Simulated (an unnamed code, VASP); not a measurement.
# Ge2Sb2Te5: VASP beside the unnamed code

Contents of INCAR:

```
ALGO = Fast
EDIFF = 1E-6
ENCUT = 520
GGA = PS
ISIF = 2
ISMEAR = 0
KPAR = 4
LASPH = True
LCHARG = False
LREAL = False
LWAVE = False
NBANDS = 44
NELM = 60
PREC = Accurate
SIGMA = 0.15
```

Contents of KPOINTS:

```
k-points
0
Gamma
  12 12 4
```

Contents of POSCAR:

```
Ge2Sb2Te5
1.0
    4.2017340711      0.0000000000      0.0000000000
   -2.1008670355      3.6388084455      0.0000000000
    0.0000000000      0.0000000000     17.1060849616
Ge Sb Te
2 2 5
Direct
    0.0000000000      0.0000000000      0.3381076066
    0.0000000000      0.0000000000      0.6618923934
    0.3392832577      0.6666666667      0.1166940745
    0.6726165910      0.3333333333      0.8833059255
    0.0000000000      0.0000000000      0.0000000000
    0.3333333333      0.6666666667      0.7810582628
    0.6666666667      0.3333333333      0.2189417372
    0.3333333333      0.6666666667      0.4206821731
    0.6666666667      0.3333333333      0.5793178269
```

Input for the unnamed code:

```yaml
crystal:
  lattice:
    - [4.2017340711, 0.0, 0.0]
    - [-2.1008670355, 3.6388084455, 0.0]
    - [0.0, 0.0, 17.1060849616]
  atoms:
    - { symbol: Ge, position: [0.0, 0.0, 0.3381076066] }
    - { symbol: Ge, position: [0.0, 0.0, 0.6618923934] }
    - { symbol: Sb, position: [0.3392832577, 0.6666666667, 0.1166940745] }
    - { symbol: Sb, position: [0.672616591, 0.3333333333, 0.8833059255] }
    - { symbol: Te, position: [0.0, 0.0, 0.0] }
    - { symbol: Te, position: [0.3333333333, 0.6666666667, 0.7810582628] }
    - { symbol: Te, position: [0.6666666667, 0.3333333333, 0.2189417372] }
    - { symbol: Te, position: [0.3333333333, 0.6666666667, 0.4206821731] }
    - { symbol: Te, position: [0.6666666667, 0.3333333333, 0.5793178269] }
basis:
  ecutwfc: 420
kpoints:
  mp_grid: { grid: [12, 12, 4] }
hamiltonian:
  xc: pbesol
scf:
  occupations: { method: gaussian, width: 0.15 }
output:
  forces: true
  stress: true
  eigenvalues: true
```

Change from the starting cell: all Sb atoms moved +0.025 Å, as atom 3 along Cartesian [1 0 0].

Alike in both runs: task single point; functional PBEsol; k mesh 12 × 12 × 4; occupations gaussian, width 0.15 eV; no spin polarisation.

|  | VASP | unnamed code |
| --- | --- | --- |
| version | VASP 6.6.1 | unnamed code |
| potentials or method | VASP PAW PBE potentials, release 64 (Ge_d, Sb, Te) | scalar-relativistic, plane waves, PAW |
| plane-wave cutoff (eV) | 520 | 420 |
| valence electrons in the cell | 68 | 138 |

The unnamed code gave:

- gap on the k mesh at the Fermi level (eV): none
- pressure (GPa): 0.0
- rms of the force components (eV/Å): 0.023

Task: What did VASP give for the same quantities?

Result: gap on the k mesh at the Fermi level (eV): none; pressure (GPa): 0.1; rms of the force components (eV/Å): 0.028.

VASP's potentials were made for PBE, not for PBEsol. Atom by atom the forces differ by 0.013 eV/Å (rms over components). A gap of «none» marks a metal or a gap that the smearing closes. VASP's potentials hold 68 valence electrons a cell and the unnamed code's 138, so a difference there can come from the potentials and not from the codes.

Spin-orbit coupling is off throughout.

Run times:

|  | VASP | unnamed code |
| --- | --- | --- |
| wall time | not given | 80 s |
| run on | 4 cores (one MPI rank each) | 2 threads |
| processor | virtual AMD Turin | Intel Xeon 6975P-C (Granite Rapids) |
| launch command | `mpirun -np 4 vasp_std > vasp.out` | `dft run input.yaml --threads 2 --pin off --max-ram 5120MiB --backend cpu --events-out ev --progress --plain --runs-dir out` |

Each time is that of a single run on a shared host, so it is rough. A time includes anything else that the run computed. The unnamed code was a development build. These times show the scale of the cost.
